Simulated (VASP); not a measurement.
Wanted: the native input for a VASP 6.6.1 run.

```yaml
Task: single point
Functional: PBE
Potentials_or_basis: VASP PAW PBE potentials, release 64 (Mg, Si, N)
Cutoff: 600 eV
k_mesh: 4 × 3 × 4
Occupations: gaussian, width 0.2 eV
Spin: no spin polarisation
Dipole_correction: no
Further_INCAR_settings: ALGO = Normal; EDIFF = 1e-06; NBANDS = 23
```

The structure of MgSi4N2 lies in POSCAR:

```
MgSi4N2
1.0
    4.5509245839      0.0000000000     -1.1530059538
    0.0000000000      5.9198045451      0.0000000000
   -3.1769946742      0.0000000000      4.8217713964
Mg Si N
1 4 2
Direct
    0.5000000000      0.0000000000      0.5000000000
    0.0000000000      0.2664897493      0.5000000000
    0.0000000000      0.7335102507      0.5000000000
    0.5000000000      0.0000000000      0.0000000000
    0.0000000000      0.5000000000      0.0000000000
    0.0169249651      0.5000000000      0.3017335465
    0.9830750349      0.5000000000      0.6982664535
```

The cell was generated, and may not be a known phase.

The input as run:

INCAR

```
SYSTEM = MgSi4N2
  PREC = Accurate
  ENCUT = 600
  EDIFF = 1E-6
  ISMEAR = 0
  SIGMA = 0.2
  LREAL = .False.
  LASPH = .True.
  NELM = 120
  ALGO = Normal
  ISIF = 2
  LWAVE = .False.
  LCHARG = .False.
  GGA = PE
  NBANDS = 23
  GGA_COMPAT = .False.
```

KPOINTS

```
regular mesh
0
Gamma
  4 3 4
  0 0 0
```

Potentials or basis: VASP PAW PBE potentials, release 64 (Mg, Si, N).

Run with:

```console
$ cat potpaw_PBE.64/Mg/POTCAR potpaw_PBE.64/Si/POTCAR potpaw_PBE.64/N/POTCAR > POTCAR
$ mpirun -np 1 vasp_std > vasp.out
```

Results of the run:

```
Pressure               : -0.2 GPa
Largest force          : 0.049 eV/Å
Band gap on the k mesh : zero (bands 14 and 15 overlap by 1.37 eV)
```

Caveat: the k points lie up to 0.40 Å⁻¹ apart, too coarse for converged energies and pressures of a metal.

It took 49 s on 1 thread of Intel Xeon 8481C (shared host), peak memory 0.31 GiB.
